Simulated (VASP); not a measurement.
## MgS: single point with PBE

The system is MgS.

```
CELL_PARAMETERS angstrom
0.00000 2.60165 2.60165
2.60165 0.00000 2.60165
5.78065 5.78065 -0.57735
ATOMIC_POSITIONS crystal
Mg 0.00000 0.00000 0.00000
Mg 0.04756 0.04756 0.42866
S 0.52378 0.52378 0.21433
S 0.57134 0.57134 0.64298
```

* Program: VASP 6.6.1
* Task: single point
* Functional: PBE
* Potentials or basis: VASP PAW PBE potentials, release 64 (Mg, S)
* Cutoff: 520 eV
* k mesh: 5 × 5 × 5
* Occupations: methfessel-paxton, width 0.0433 eV
* Spin: no spin polarisation
* Dipole correction: no
* Further INCAR settings: ALGO = Normal; EDIFF = 1e-06; NBANDS = 16; NELMDL = -8

- Largest force: 1.887 eV/Å
- Band gap on the k mesh: 0.30 eV

Forces on the atoms (eV/Å):
```
Mg  -0.617 -0.617  0.617
Mg   1.089  1.089 -1.089
S   -0.830 -0.830  0.830
S    0.358  0.358 -0.358
```

Levels at points of the mesh, in eV from the valence-band top:
```csv
k point,band 5,band 6,band 7,band 8,band 9,band 10,band 11,band 12
"(0.00, 0.00, 0.00)",-2.51,-1.94,0.00,0.00,0.30,3.15,5.47,5.47
```

It took 53 s on 1 thread of Intel Xeon 8481C, with other jobs on the host, peak memory 0.21 GiB.

Caveat: semilocal functionals underestimate gaps, and a narrow one can read as zero.
